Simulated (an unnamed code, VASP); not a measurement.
## GaAs in VASP and in the unnamed code

The input INCAR:

```
ALGO     = Normal         # electronic algorithm
EDIFF    = 1E-6           # SCF threshold, eV
EDIFFG   = -5E-4          # ionic threshold
ENCUT    = 520            # plane-wave cutoff, eV
IBRION   = 2              # ionic algorithm
ISIF     = 2              # what is computed and relaxed
ISMEAR   = 0              # smearing method
LASPH    = True           # aspherical terms in the spheres
LCHARG   = False          # write CHGCAR
LREAL    = False          # projectors in reciprocal space
LWAVE    = False          # write WAVECAR
NELM     = 80             # most SCF steps
NSW      = 80             # ionic steps
PREC     = Accurate       # precision mode
SIGMA    = 0.01           # smearing width, eV
```

Contents of KPOINTS:

```
k-points
0
Gamma
  10 10 10
```

Contents of POSCAR:

```
GaAs
1.0
    0.0444469995      2.8350836082      2.8350836082
    2.8350836082      0.0444469995      2.8350836082
    2.8350836082      2.8350836082      0.0444469995
Ga As
1 1
Direct
    0.0000000000      0.0000000000      0.0000000000
    0.2500000000      0.2500000000      0.2500000000
```

Input for the unnamed code:

```yaml
crystal:
  lattice:
    - [0.0444469995, 2.8350836082, 2.8350836082]
    - [2.8350836082, 0.0444469995, 2.8350836082]
    - [2.8350836082, 2.8350836082, 0.0444469995]
  atoms:
    - { symbol: Ga, position: [0.0, 0.0, 0.0] }
    - { symbol: As, position: [0.25, 0.25, 0.25] }
scf:
  occupations: { method: fixed }
output:
  forces: true
  stress: true
  eigenvalues: true
  write_density: true
  write_potential: true
  elf: true
  volumetric_format: npy
hamiltonian:
  xc: lda
relax:
  f_tol: 0.0005
  max_steps: 60
kpoints:
  mp_grid: { grid: [10, 10, 10] }
```

Alike in both runs: task relaxation of the atoms; functional LDA; k mesh 10 × 10 × 10; no spin polarisation.

|  | VASP | unnamed code |
| --- | --- | --- |
| version | VASP 6.6.1 | unnamed code |
| potentials or method | VASP PAW LDA potentials, release 64 (Ga_d, As) | scalar-relativistic, plane waves, PAW |
| plane-wave cutoff (eV) | 520 | 420 |
| occupations | gaussian, width 0.01 eV | fixed |
| valence electrons in the cell | 18 | 28 |

|  | VASP | unnamed code | unnamed code less VASP |
| --- | --- | --- | --- |
| gap on the k mesh at the Fermi level, each at its own relaxed structure (eV) | 0.37 | 0.32 | -0.046 |

LDA's correlation is that of Perdew and Zunger in VASP and of Perdew and Wang (1992) in the unnamed code. VASP's potentials hold 18 valence electrons a cell and the unnamed code's 28, so a difference there can come from the potentials and not from the codes. The unnamed code's warnings: stress scf threshold loose.

Cost of the runs:

- unnamed code: 9.3 s of wall time on 8 threads of an Arm Neoverse N1, started by `dft run input.yaml --threads 8 --pin off --max-ram 12288MiB --backend cpu --events-out ev --progress --plain --runs-dir out`.

Each run was timed once on a host shared with other jobs, which can slow it. The unnamed code's time covers its whole relaxation, of 4 steps. The unnamed code was a development build.
